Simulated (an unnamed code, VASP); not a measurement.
Si: VASP beside the unnamed code

File INCAR:

```
SYSTEM = Si
PREC = Accurate
ENCUT = 600
EDIFF = 1E-6
ISMEAR = 0
SIGMA = 0.1
LREAL = .FALSE.
LASPH = .TRUE.
NELM = 80
ALGO = Normal
ISIF = 3
LWAVE = .FALSE.
LCHARG = .FALSE.
GGA = PE
IBRION = 2
NSW = 90
EDIFFG = -0.04
```

The input KPOINTS:

```
Automatic mesh
0
G
  4 4 4
  0 0 0
```

POSCAR

```
Si
1.0
   -3.7784554300      3.7784554300      3.7784554300
    3.7784554300     -3.7784554300      3.7784554300
    3.7784554300      3.7784554300     -3.7784554300
Si
12
Direct
    0.2301970000      0.0776810100      0.6154950300
    0.8474840000      0.2698030000      0.8852980300
    0.6147019700      0.8845049700      0.9621859700
    0.4223189900      0.6525160000      0.5378140300
    0.2698030000      0.8852980300      0.8474840000
    0.8852980300      0.8474840000      0.2698030000
    0.6525160000      0.5378140300      0.4223189900
    0.6154950300      0.2301970000      0.0776810100
    0.5378140300      0.4223189900      0.6525160000
    0.8845049700      0.9621859700      0.6147019700
    0.0776810100      0.6154950300      0.2301970000
    0.9621859700      0.6147019700      0.8845049700
```

Input for the unnamed code:

```yaml
crystal:
  lattice:
    - [-3.77845543, 3.77845543, 3.77845543]
    - [3.77845543, -3.77845543, 3.77845543]
    - [3.77845543, 3.77845543, -3.77845543]
  atoms:
    - { symbol: Si, position: [0.230197, 0.07768101, 0.61549503] }
    - { symbol: Si, position: [0.847484, 0.269803, 0.88529803] }
    - { symbol: Si, position: [0.61470197, 0.88450497, 0.96218597] }
    - { symbol: Si, position: [0.42231899, 0.652516, 0.53781403] }
    - { symbol: Si, position: [0.269803, 0.88529803, 0.847484] }
    - { symbol: Si, position: [0.88529803, 0.847484, 0.269803] }
    - { symbol: Si, position: [0.652516, 0.53781403, 0.42231899] }
    - { symbol: Si, position: [0.61549503, 0.230197, 0.07768101] }
    - { symbol: Si, position: [0.53781403, 0.42231899, 0.652516] }
    - { symbol: Si, position: [0.88450497, 0.96218597, 0.61470197] }
    - { symbol: Si, position: [0.07768101, 0.61549503, 0.230197] }
    - { symbol: Si, position: [0.96218597, 0.61470197, 0.88450497] }
basis:
  ecutwfc: 420
kpoints:
  mp_grid: { grid: [4, 4, 4] }
hamiltonian:
  xc: pbe
scf:
  occupations: { method: gaussian, width: 0.1 }
  lower_state_search: "off"
output:
  forces: true
  stress: true
  eigenvalues: true
relax:
  adjacent_minimum: "off"
  f_tol: 0.04
  max_steps: 70
  cell: { stress_tol: 0.4 }
```

Alike in both runs: task relaxation of cell and atoms; functional PBE; k mesh 4 × 4 × 4; occupations gaussian, width 0.1 eV; no spin polarisation.

```csv
,VASP,unnamed code
version,VASP 6.6.1,unnamed code
potentials or method,"VASP PAW PBE potentials, release 64 (Si), cutoff 600 eV","scalar-relativistic, plane waves, PAW"
valence electrons in the cell,48,48
```

```tsv
	VASP	unnamed code	unnamed code less VASP
gap on the k mesh at the Fermi level, each at its own relaxed structure (eV)	none	none	-
relaxed volume (Å³/atom)	20.90	20.75	-0.147
relaxed length of the cell vector where the two differ most in proportion (Å)	6.881	6.865	-0.0162
```

A gap of «none» marks a metal or a gap that the smearing closes.

Noted on VASP's run: the volume moved by over 15 %.

How long it took:

- unnamed code: 51 s of wall time on 1 thread of an Arm Neoverse V1, started by `dft run input.yaml --threads 1 --pin off --max-ram 2560MiB --backend cpu --events-out ev --progress --plain --runs-dir out`.

Each time is that of a single run on a host shared with other jobs, which can slow it. The unnamed code's time covers its whole relaxation, of 8 steps. The unnamed code was a development build.
